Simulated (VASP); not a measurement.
The system is Si4Hg.

```
CELL_PARAMETERS angstrom
-2.76798 2.76798 2.76798
2.76798 -2.76798 2.76798
2.76798 2.76798 -2.76798
ATOMIC_POSITIONS crystal
Si 0.50000 0.50000 0.50000
Si 0.00000 0.00000 0.50000
Si 0.00000 0.50000 0.00000
Si 0.50000 0.00000 0.00000
Hg 0.00000 0.00000 0.00000
```

The cell was generated, and may not be a known phase.

| Quantity | Value |
| --- | --- |
| Program | VASP 6.6.1 |
| Task | relaxation of cell and atoms |
| Functional | PBE |
| Potentials or basis | VASP PAW PBE potentials, release 64 (Si, Hg) |
| Cutoff | 500 eV |
| k mesh | 4 × 4 × 4 |
| Occupations | gaussian, width 0.1 eV |
| Spin | no spin polarisation |

At the start: pressure 28.8 GPa; volume 16.97 Å³/atom.

Task: Where does the relaxation end?

Result: Over 3 steps the energy falls by 368.9 meV/atom and the volume is 22.09 Å³/atom (+30.2 %); space group Im-3m (No. 229, to 0.1 Å) before and after.

Step by step:
```tsv
step	energy change (eV)	largest force (eV/Å)	pressure (GPa)	volume (Å³)
1	0.0000	0.0000	28.76	84.83
2	-1.4468	0.0000	-6.32	127.97
3	-1.8445	0.0000	0.05	110.45
```

Final structure:
```yaml
crystal:
  lattice:
    - [-3.02247, 3.02247, 3.02247]
    - [3.02247, -3.02247, 3.02247]
    - [3.02247, 3.02247, -3.02247]
  atoms:
    - { symbol: Si, position: [0.50000, 0.50000, 0.50000] }
    - { symbol: Si, position: [0.00000, 0.00000, 0.50000] }
    - { symbol: Si, position: [0.00000, 0.50000, 0.00000] }
    - { symbol: Si, position: [0.50000, 0.00000, 0.00000] }
    - { symbol: Hg, position: [0.00000, 0.00000, 0.00000] }
```

Caveat: the k points lie up to 0.37 Å⁻¹ apart in the final cell, too coarse for converged energies and pressures of a metal; the volume moved by over 15 % at a fixed basis, so the end points are rough.

Timing: the PBE cell relaxation behind this (5 atoms in its input) took 46 s of wall time on one MPI rank of Intel Xeon 8481C. Launch command: `mpirun -np 1 vasp_std > vasp.out`. The host was shared with other jobs.
